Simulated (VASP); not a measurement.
BaHCl: single point with LDA

BaHCl:

```
Ba H Cl
1.0
     4.40800    0.00000    0.00000
     0.00000    4.40800    0.00000
     0.00000    0.00000    7.20200
Ba H Cl
2 2 2
Direct
  0.00000 0.50000 0.21500
  0.50000 0.00000 0.78500
  0.00000 0.00000 0.00000
  0.50000 0.50000 0.00000
  0.00000 0.50000 0.65000
  0.50000 0.00000 0.35000
```

```json
{
  "Program": "VASP 6.6.1",
  "Task": "single point",
  "Functional": "LDA",
  "Potentials or basis": "VASP PAW LDA potentials, release 64 (Ba_sv, H, Cl)",
  "Cutoff": "520 eV",
  "k mesh": "4 × 4 × 4",
  "Occupations": "methfessel-paxton, width 0.1 eV",
  "Spin": "no spin polarisation",
  "Dipole correction": "no",
  "Further INCAR settings": "ALGO = Normal; EDIFF = 1e-06; NBANDS = 27"
}
```

```
Pressure               : -2.7 GPa
Largest force          : 0.229 eV/Å
Band gap on the k mesh : 2.99 eV
```

Forces in eV/Å, atoms in the order of the input:
```
Ba   0.000  0.000 -0.229
Ba   0.000  0.000  0.229
H    0.000  0.000  0.000
H    0.000  0.000  0.000
Cl   0.000  0.000  0.098
Cl   0.000  0.000 -0.098
```

Stress tensor (GPa, compression positive):
```
-2.91  0.00  0.00
 0.00 -2.91  0.00
 0.00  0.00 -2.16
```

Levels at points of the mesh, in eV from the valence-band top:
| k point | band 16 | band 17 | band 18 | band 19 | band 20 | band 21 |
| --- | --- | --- | --- | --- | --- | --- |
| (0.00, 0.00, 0.00) | -1.87 | -0.92 | -0.30 | 3.59 | 4.17 | 4.79 |
| (0.50, 0.00, 0.00) | -2.19 | -0.29 | -0.29 | 4.60 | 4.60 | 4.97 |
| (0.50, 0.50, 0.00) | -1.97 | -0.30 | -0.30 | 4.05 | 4.05 | 6.86 |
| (0.00, 0.00, 0.50) | -1.85 | -0.25 | 0.00 | 2.99 | 3.91 | 5.07 |
| (0.50, 0.00, 0.50) | -2.27 | -0.08 | -0.08 | 4.71 | 4.71 | 5.61 |
| (0.50, 0.50, 0.50) | -1.95 | -0.29 | -0.29 | 5.05 | 5.05 | 5.91 |

Run time: 42 s on 1 thread of Intel(R) Xeon(R) Platinum 8259CL CPU @ 2.50GHz (Skylake/Cascade Lake), on a shared host, peak memory 0.24 GiB.

Caveat: spin-orbit coupling is left out, which moves the levels of the heavy elements. Expect the measured gap to be larger: semilocal functionals such as LDA lack the derivative discontinuity.
